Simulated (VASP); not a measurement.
Crystal: Ga4As3P.

```xyz
8
Lattice="4.0218 0.0000 0.0000 0.0000 8.0402 0.0000 0.0000 0.0000 5.6766" Properties=species:S:1:pos:R:3 pbc="T T T"
P     0.0000    0.0000   -0.0006
Ga    2.0109    0.0000    4.3314
Ga    0.0000    6.0884    1.3937
Ga    2.0109    4.0201    4.2342
Ga    0.0000    1.9518    1.3937
As    2.0109    6.0620    2.8381
As    0.0000    4.0201    0.0011
As    2.0109    1.9782    2.8381
```

```yaml
Program: VASP 6.6.1
Task: relaxation of cell and atoms
Functional: r2SCAN
Potentials_or_basis: VASP PAW PBE potentials, release 64 (P, Ga_d, As)
Cutoff: 600 eV
k_mesh: 6 × 4 × 4
Occupations: fermi-dirac, width 0.02 eV
Spin: no spin polarisation
```

At the start: pressure -2.7 GPa; volume 22.95 Å³/atom.

Task: How do energy, volume and symmetry change on relaxing?

Result: Over 9 steps the energy falls by 7.5 meV/atom and the volume is 22.08 Å³/atom (-3.7 %); space group Pmm2 (No. 25, to 0.1 Å) before and after.

Step by step:
| step | energy change (eV) | largest force (eV/Å) | pressure (GPa) | volume (Å³) |
| --- | --- | --- | --- | --- |
| 1 | 0.0000 | 0.0508 | -2.66 | 183.56 |
| 2 | -0.0472 | 0.0266 | 1.37 | 173.64 |
| 3 | -0.0599 | 0.0259 | 0.01 | 176.64 |
| 4 | -0.0599 | 0.0269 | -0.05 | 176.78 |
| 5 | -0.0600 | 0.0106 | -0.02 | 176.77 |
| 6 | -0.0600 | 0.0070 | -0.02 | 176.77 |
| 7 | -0.0600 | 0.0117 | -0.02 | 176.77 |
| 8 | -0.0600 | 0.0095 | -0.02 | 176.77 |
| 9 | -0.0600 | 0.0045 | 0.02 | 176.68 |

Final structure:
```
CELL_PARAMETERS angstrom
3.96957 0.00000 0.00000
0.00000 7.93640 0.00000
0.00000 0.00000 5.60808
ATOMIC_POSITIONS crystal
P 0.00000 0.00000 0.99989
Ga 0.50000 0.00000 0.76245
Ga 0.00000 0.75686 0.24573
Ga 0.50000 0.50000 0.74600
Ga 0.00000 0.24314 0.24573
As 0.50000 0.75383 0.49999
As 0.00000 0.50000 0.00021
As 0.50000 0.24617 0.49999
```

Caveat: the PAW data sets were made with another functional, which shifts forces and pressure a little.

Cost: the r2SCAN cell relaxation behind this (8 atoms in its input) took 21 min (wall time) on 4 MPI ranks of Intel Xeon Platinum 8259CL (Skylake/Cascade Lake). The command was `mpirun -np 4 vasp_std > vasp.out`. The host was shared, so the time is rough.
